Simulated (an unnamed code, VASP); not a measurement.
## GePtN4: VASP beside the unnamed code

```
Ge Pt N
1.0
     3.70962    0.00000    0.00000
     0.00000    3.70962    0.00000
     0.00000    0.00000    8.75649
Ge Pt N
1 1 4
Direct
  0.50000 0.50000 0.50000
  0.00000 0.00000 0.00000
  0.50000 0.00000 0.00000
  0.00000 0.50000 0.00000
  0.00000 0.00000 0.43181
  0.00000 0.00000 0.56819
```

Alike in both runs: functional PBE; k mesh 6 × 6 × 4; occupations gaussian, width 0.1 eV; no spin polarisation.

The unnamed code relaxed the structure, and its values are those at the end. VASP's run is a single point on that final structure, the one shown.

|  | VASP | unnamed code |
| --- | --- | --- |
| version | VASP 6.6.1 | unnamed code |
| potentials or method | VASP PAW PBE potentials, release 64 (Ge_d, Pt_sv_GW, N_h) | scalar-relativistic, plane waves, PAW |
| plane-wave cutoff (eV) | 1330 | 420 |
| valence electrons in the cell | 52 | 52 |

```tsv
	VASP	unnamed code	unnamed code less VASP
gap on the k mesh at the Fermi level (eV)	none	none	-
pressure (GPa)	0.1	0.1	+0.03
rms of the force components (eV/Å)	0.009	0.003	-0.0058
```

A gap of «none» marks a metal or a gap that the smearing closes.

Neither program's run includes spin-orbit coupling.

Time and hardware:

|  | VASP | unnamed code |
| --- | --- | --- |
| wall time | not given | 173 s |
| run on | 1 core | 1 thread |
| processor | Intel Xeon 6975P-C (Granite Rapids) | Arm Neoverse V1 |
| launch command | `mpirun -np 1 vasp_std > vasp.out` | `dft run input.yaml --threads 1 --pin off --max-ram 2560MiB --backend cpu --events-out ev --progress --plain --runs-dir out` |

Each time is that of a single run on a shared host, so it is rough. The unnamed code's time covers its whole relaxation, of 31 steps. The unnamed code was a development build.
